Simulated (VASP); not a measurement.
# Ag (I4/mmm) in VASP: a series of runs

The runs below take Ag through single point, with PBE.

Everything below comes from runs of VASP 6.6.1. Logs are shortened: lines on timing, memory, paths and dates and some standing lists are left out, and cuts for length are marked.

## Step 1: The cell of the first run

It takes space group I4/mmm (No. 139, tetragonal). The conventional cell has a = 2.846 Å, b = 2.846 Å, c = 4.086 Å, α = 90.00°, β = 90.00°, γ = 90.00°. Ag (site symmetry 4/mmm) has 12 Ag at 2.85 to 2.87 Å within 3.7 Å.

## Step 2: Single point, PBE (strain -0.015 along x and y, +0.000 along z)

The input, INCAR:

```
PREC = Accurate
ENCUT = 520
EDIFF = 1E-6
ISMEAR = 0
SIGMA = 0.15
LREAL = F
LASPH = T
NELM = 60
ALGO = Normal
ISIF = 2
LWAVE = F
LCHARG = F
GGA = PE
NBANDS = 12
```

The input, KPOINTS:

```
regular mesh
0
Gamma
  20 20 20
```

The input, POSCAR:

```
Ag
1.0
    0.0000000000      2.0124535000      2.0431000000
    2.0124535000      0.0000000000      2.0431000000
    2.0124535000      2.0124535000      0.0000000000
Ag
1
Direct
    0.0000000000      0.0000000000      0.0000000000
```

Potentials or basis: VASP PAW PBE potentials, release 64 (Ag).

Started as:

```console
> cat potpaw_PBE.64/Ag/POTCAR > POTCAR
> mpirun -np 1 vasp_std > vasp.out
```

OUTCAR:

```text
PREC = Accurate
   ENCUT = 520
   EDIFF = 1E-6
   ISMEAR = 0
   LREAL = F
   LASPH = T
   NELM = 60
   ISIF = 2
   GGA = PE

 ion  position               nearest neighbor table
   1  0.000  0.000  0.000-

  LATTYP: Found a body centered tetragonal cell.
 ALAT       =     2.8460390333
 C/A-ratio  =     1.4357498095

  Lattice vectors:

 A1 = (  -2.0124535000,   0.0000000000,   2.0431000000)
 A2 = (   2.0124535000,   0.0000000000,   2.0431000000)
 A3 = (   0.0000000000,   2.0124535000,  -2.0431000000)

Analysis of symmetry for initial positions (statically):
=====================================================================
 Subroutine PRICEL returns:
 Original cell was already a primitive cell.

 Routine SETGRP: Setting up the symmetry group for a
 body centered tetragonal supercell.

 Subroutine GETGRP returns: Found 16 space group operations
 (whereof 16 operations were pure point group operations)
 out of a pool of 16 trial point group operations.

The static configuration has the point symmetry D_4h.

Analysis of symmetry for dynamics (positions and initial velocities):
=====================================================================
 Subroutine PRICEL returns:
 Original cell was already a primitive cell.

 Routine SETGRP: Setting up the symmetry group for a
 body centered tetragonal supercell.

 Subroutine GETGRP returns: Found 16 space group operations
 (whereof 16 operations were pure point group operations)
 out of a pool of 16 trial point group operations.

The dynamic configuration has the point symmetry D_4h.

 Subroutine INISYM returns: Found 16 space group operations
 (whereof 16 operations are pure point group operations),
 and found     1 'primitive' translations

----------------------------------------------------------------------------------------

                                     Primitive cell

  volume of cell :      16.5490

  direct lattice vectors                    reciprocal lattice vectors
     0.000000000  2.012453500  2.043100000    -0.248452946  0.248452946  0.244726151
     2.012453500  0.000000000  2.043100000     0.248452946 -0.248452946  0.244726151
     2.012453500  2.012453500  0.000000000     0.248452946  0.248452946 -0.244726151

  length of vectors
     2.867791258  2.867791258  2.846039033     0.428192272  0.428192272  0.428192272

  position of ions in fractional coordinates (direct lattice)
     0.000000000  0.000000000  0.000000000

  ion indices of the primitive-cell ions
   primitive index   ion index
                 1           1

----------------------------------------------------------------------------------------

 KPOINTS: regular mesh

Automatic generation of k-mesh.
 Grid dimensions read from file:
 generate k-points for:   20   20   20

 Generating k-lattice:

  Cartesian coordinates                     Fractional coordinates (reciprocal lattice)
    -0.012422647  0.012422647  0.012236308     0.050000000  0.000000000  0.000000000
     0.012422647 -0.012422647  0.012236308     0.000000000  0.050000000  0.000000000
     0.012422647  0.012422647 -0.012236308    -0.000000000 -0.000000000  0.050000000

  Length of vectors
     0.021409614  0.021409614  0.021409614

  Shift w.r.t. Gamma in fractional coordinates (k-lattice)
     0.000000000  0.000000000  0.000000000

 Subroutine IBZKPT returns following result:
 ===========================================

 Found    641 irreducible k-points:

 Following reciprocal coordinates:
            Coordinates               Weight
  0.000000  0.000000  0.000000      1.000000
  0.050000  0.000000  0.000000      8.000000
  0.100000  0.000000  0.000000      8.000000
  0.150000  0.000000  0.000000      8.000000
  0.200000  0.000000  0.000000      8.000000
  0.250000  0.000000  0.000000      8.000000
[... 16 lines left out ...]
 -0.400000  0.050000  0.000000      8.000000
 -0.350000  0.050000  0.000000      8.000000
 [... further k-points ...]
   k-points           NKPTS =    641   k-points in BZ     NKDIM =    641   number of bands    NBANDS=     12
   number of dos      NEDOS =    301   number of ions     NIONS =      1
   total plane-waves  NPLWV =  13824
   dimension x,y,z NGX =    24 NGY =   24 NGZ =   24
   dimension x,y,z NGXF=    48 NGYF=   48 NGZF=   48
   ions per type =               1
   NGX,Y,Z   is equivalent  to a cutoff of  13.91, 13.91, 14.02 a.u.
   NGXF,Y,Z  is equivalent  to a cutoff of  27.83, 27.83, 28.04 a.u.
 SYSTEM =  unknown system
   PREC   = accura    normal or accurate (medium, high low for compatibility)
   ISTART =      0    job   : 0-new  1-cont  2-samecut
   ICHARG =      2    charge: 1-file 2-atom 10-const
   ISPIN  =      1    spin polarized calculation?
   LNONCOLLINEAR =      F non collinear calculations
   LSORBIT =      F    spin-orbit coupling
   LASPH  =      T    aspherical Exc in radial PAW
   ENCUT  =  520.0 eV  38.22 Ry    6.18 a.u.   5.33  5.33  5.29*2*pi/ulx,y,z
   NELM   =     60;   NELMIN=  2; NELMDL= -5     # of ELM steps
   EDIFF  = 0.1E-05   stopping-criterion for ELM
   LREAL  =      F    real-space projection
   EDIFFG = 0.1E-04   stopping-criterion for IOM
   NSW    =      0    number of steps for IOM
   IBRION =     -1    ionic relax: 0-MD 1-quasi-New 2-CG
   NFREE  =      0    steps in history (QN), initial steepest desc. (CG)
   ISIF   =      2    stress and relaxation
   ISYM   =      2    0-nonsym 1-usesym 2-fastsym
   POTIM  = 0.5000    time-step for ionic-motion
   TEBEG  =    0.0;   TEEND  =   0.0 temperature during run
   PSTRESS=    0.0 pullay stress
   NELECT =      11.0000    total number of electrons
   NUPDOWN=      -1.0000    fix difference up-down
   EMIN   =  10.00;   EMAX   =-10.00  energy-range for DOS
   EFERMI =   0.00;   METHOD = LEGACY
   ISMEAR =     0;   SIGMA  =   0.15  broadening in eV -4-tet -1-fermi 0-gaus
   EFERMI_NEDOS =   21; number of points for ismear=-14 and -15
   IALGO  =     38    algorithm
   IMIX   =      4    mixing-type and parameters
     AMIX     =   0.40;   BMIX     =  1.00
     AMIX_MAG =   1.60;   BMIX_MAG =  1.00
  volume/ion in A,a.u.               =      16.55       111.68
  Fermi-wavevector in a.u.,A,eV,Ry     =   1.428725  2.699899 27.772959  2.041255
  Thomas-Fermi vector in A             =   2.548756
   LORBIT       =      0    0 simple, 1 ext, 2 COOP (PROOUT), +10 PAW based schemes
   GGA     = PE    functional components
   LHFCALC =     F    Hartree Fock is set to
   AEXX    =    0.0000 exact exchange contribution
   IVDW    =     0    specifies the selected vdW correction
   LEPSILON=     F    determine dielectric tensor
   LRPA    =     F    only Hartree local field effects (RPA)
 non-spin polarized calculation
 Gauss-broadening in eV      SIGMA  =   0.15
  energy-cutoff  :      520.00
  volume of cell :       16.55
 maximum number of plane-waves:       459
 NGX is ok and might be reduce to    24

 number of electron      11.0000001 magnetization

 Free energy of the ion-electron system (eV)
  ---------------------------------------------------
  ext. energy  EPLUGINS =         0.00000000
  ---------------------------------------------------
  free energy    TOTEN  =        -2.69000556 eV

  energy without entropy =       -2.68769581  energy(sigma->0) =       -2.68885069

 E-fermi :   8.8675     XC(G=0): -12.3889

 val. band max:        8.8542600746   @ k =   0.5000   0.3000   0.1000
 cond. band min:       8.9007618481   @ k =  -0.1500   0.3500   0.2000
 fundamental gap:      0.0465017736
 Fermi energy:         8.8675336598

 k-point     1 :       0.0000    0.0000    0.0000
  band No.  band energies     occupation
      1       0.8622      2.00000
      2       3.8692      2.00000
      3       3.9694      2.00000
      4       3.9694      2.00000
      5       4.9725      2.00000
      6       5.0773      2.00000
      7      24.9421      0.00000
      8      28.5471      0.00000
      9      28.7687      0.00000
     10      28.7687      0.00000
     11      33.5757      0.00000
     12      34.8586      0.00000

 k-point     2 :       0.0500    0.0000    0.0000
  band No.  band energies     occupation
      1       0.9427      2.00000
      2       3.8750      2.00000
      3       3.9671      2.00000
      4       3.9924      2.00000
      5       4.9644      2.00000
      6       5.0669      2.00000
      7      24.9708      0.00000
      8      27.9829      0.00000
      9      28.6737      0.00000
     10      28.8097      0.00000
     11      33.7908      0.00000
     12      34.7727      0.00000

 k-point     3 :       0.1000    0.0000    0.0000
  band No.  band energies     occupation
      1       1.1770      2.00000
      2       3.8544      2.00000
      3       4.0005      2.00000
      4       4.0544      2.00000
      5       4.9481      2.00000
      6       5.0430      2.00000
      7      24.9000      0.00000
      8      26.6522      0.00000
      9      28.7753      0.00000
     10      28.9172      0.00000
     11      33.1008      0.00000
     12      34.4421      0.00000
[... 286 lines left out ...]
 k-point    23 :      -0.4000    0.0500    0.0000
  band No.  band energies     occupation
      1       2.3553      2.00000
      2       3.8856      2.00000
      3       4.0253      2.00000
      4       5.6071      2.00000
      5       5.6652      2.00000
      6       7.4849      2.00000
      7      14.1723      0.00000
      8      24.2095      0.00000
      9      26.4209      0.00000
     10      27.7772      0.00000
     11      32.3089      0.00000
     12      32.3217      0.00000

 k-point    24 :      -0.3500    0.0500    0.0000
  band No.  band energies     occupation
      1       2.4109      2.00000
      2       3.9460      2.00000
      3       4.0788      2.00000
      4       5.3461      2.00000
      5       5.4841      2.00000
      6       6.5115      2.00000
      7      15.8312      0.00000
      8      24.4499      0.00000
      9      26.7177      0.00000
     10      28.5453      0.00000
     11      32.1289      0.00000
     12      32.1409      0.00000

 [... further k-points ...]

------------------------ aborting loop because EDIFF is reached ----------------------------------------

  FORCE on cell =-STRESS in cart. coord.  units (eV):
  Direction    XX          YY          ZZ          XY          YZ          ZX
  --------------------------------------------------------------------------------------
  -------------------------------------------------------------------------------------
  Total        0.8864389      0.8864389      0.8118589      0.0000000      0.0000000      0.0000000
  in kB       85.8199072     85.8199072     78.5995002      0.0000000      0.0000000      0.0000000
  external PRESSURE =      83.4131049 kB  Pullay stress =       0.0000000 kB

 VOLUME and BASIS-vectors are now :
 -----------------------------------------------------------------------------
  energy-cutoff  :      520.00
  volume of cell :       16.55
      direct lattice vectors                 reciprocal lattice vectors
     0.000000000  2.012453500  2.043100000    -0.248452946  0.248452946  0.244726151
     2.012453500  0.000000000  2.043100000     0.248452946 -0.248452946  0.244726151
     2.012453500  2.012453500  0.000000000     0.248452946  0.248452946 -0.244726151

 POSITION                                       TOTAL-FORCE (eV/Angst)
 -----------------------------------------------------------------------------------
      0.00000      0.00000      0.00000         0.000000      0.000000      0.000000
 -----------------------------------------------------------------------------------
    total drift:                               -0.000000      0.000000      0.000000

  FREE ENERGIE OF THE ION-ELECTRON SYSTEM (eV)
  ---------------------------------------------------
  free  energy   TOTEN  =        -2.6900055644 eV

  energy  without entropy=       -2.6876958134  energy(sigma->0) =       -2.68885069
```

Run time: 60 s. Hardware: 1 thread of Intel Xeon Platinum 8488C (Sapphire Rapids), shared host; peak memory 0.24 GiB.

What came out:

| Property | Result |
| --- | --- |
| Free energy | -2.6900 eV |
| Pressure | 8.3 GPa |
| Band gap on the k mesh | zero (an odd number of electrons rules out a gap without spin polarisation) |

Stress tensor (GPa, compression positive):
```
8.58 0.00 0.00
0.00 8.58 0.00
0.00 0.00 7.86
```

Caveat: the cell differs from its parent crystal (strain -0.015 along x and y, +0.000 along z); the cell stands under pressure.

## Step 3: Single point, PBE (strain +0.000 along x and y, -0.015 along z)

The input, INCAR:

```
PREC     = Accurate       # precision mode
ENCUT    = 520            # plane-wave cutoff, eV
EDIFF    = 1E-6           # SCF threshold, eV
ISMEAR   = 0              # smearing method
SIGMA    = 0.15           # smearing width, eV
LREAL    = F              # projectors in reciprocal space
LASPH    = T              # aspherical terms in the spheres
NELM     = 100            # most SCF steps
ALGO     = Normal         # electronic algorithm
ISIF     = 2              # what is computed and relaxed
LWAVE    = F              # write WAVECAR
LCHARG   = T              # write CHGCAR
GGA      = PE             # functional
LELF     = T              # ELF
LVHAR    = T            
NBANDS   = 12             # bands
```

The input, KPOINTS:

```
Automatic mesh
0
Gamma
  20 20 20
```

The input, POSCAR:

```
Ag
1.0
    0.0000000000      2.0431000000      2.0124535000
    2.0431000000      0.0000000000      2.0124535000
    2.0431000000      2.0431000000      0.0000000000
Ag
1
Direct
    0.0000000000      0.0000000000      0.0000000000
```

Potentials or basis: VASP PAW PBE potentials, release 64 (Ag).

Started as:

```console
> cat potpaw_PBE.64/Ag/POTCAR > POTCAR
> mpirun -np 1 vasp_std > vasp.out
```

It took 67 s on 1 thread of Intel Xeon Platinum 8488C (Sapphire Rapids), shared host; peak memory 0.24 GiB.

It converged, with:

```yaml
Free_energy: -2.7017 eV
Pressure: 6.3 GPa
Band_gap_on_the_k_mesh: zero (an odd number of electrons rules out a gap without spin polarisation)
```

Stress tensor (GPa, compression positive):
```
6.15 0.00 0.00
0.00 6.15 0.00
0.00 0.00 6.74
```

Levels at points of the mesh, in eV from the Fermi level:
```
           k point  band 4  band 5  band 6  band 7  band 8  band 9
(0.00, 0.00, 0.00)   -4.81   -3.86   -3.76   16.05   19.64   19.64
(0.50, 0.00, 0.00)   -3.02   -2.97   -0.45    3.68   15.26   17.84
(0.50, 0.50, 0.00)   -2.78   -2.78    1.76    7.10   10.55   10.55
(0.50, 0.00, 0.50)   -2.82   -2.75    1.49    6.72   10.81   10.83
```

Caveat: the cell differs from its parent crystal (strain +0.000 along x and y, -0.015 along z); the cell stands under pressure.

(Continued in part 2 of 2.)

The gap in the log of VASP goes by the Fermi energy; the results here count the filled bands.